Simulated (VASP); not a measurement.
Set up this calculation in VASP 6.6.1, as the native input.

| Property | Result |
| --- | --- |
| Task | single point |
| Functional | PBEsol |
| Potentials or basis | VASP PAW PBE potentials, release 64 (I) |
| Cutoff | 500 eV |
| k mesh | 17 × 17 × 17 |
| Occupations | fermi-dirac, width 0.1 eV |
| Spin | no spin polarisation |
| Dipole correction | no |
| Further INCAR settings | ALGO = Normal; EDIFF = 1e-06; NBANDS = 10 |

The structure of I lies in POSCAR:

```
I
1.0
   -1.6039193753      1.6039193753      1.6039193753
    1.6039193753     -1.6039193753      1.6039193753
    1.6039193753      1.6039193753     -1.6039193753
I
1
Direct
    0.0000000000      0.0000000000      0.0000000000
```

These files were run (other wordings do the same):

INCAR

```
SYSTEM = I
  ALGO = Normal
  EDIFF = 1E-6
  ENCUT = 500
  GGA = PS
  GGA_COMPAT = .False.
  ISIF = 2
  ISMEAR = -1
  LASPH = .True.
  LCHARG = .True.
  LELF = .True.
  LREAL = .False.
  LVHAR = .True.
  LWAVE = .False.
  NBANDS = 10
  NELM = 120
  PREC = Accurate
  SIGMA = 0.1
```

KPOINTS

```
k-points
0
Gamma
  17 17 17
  0 0 0
```

Potentials or basis: VASP PAW PBE potentials, release 64 (I).

Launch:

```bash
$ cat potpaw_PBE.64/I/POTCAR > POTCAR
$ mpirun -np 1 vasp_std > vasp.out
```

Results of the run:

The pressure is 120.3 GPa. The band gap on the k mesh is zero (an odd number of electrons rules out a gap without spin polarisation).

Caveat: the cell stands under pressure; the PAW data sets were made with another functional, which shifts forces and pressure a little; spin-orbit coupling is left out, which moves the levels of the heavy elements; an odd number of electrons without spin polarisation forces a metal; a magnetic or distorted state may lie lower.

It took 13 s on 1 thread of Intel Xeon 8481C, on a shared host, peak memory 0.14 GiB.
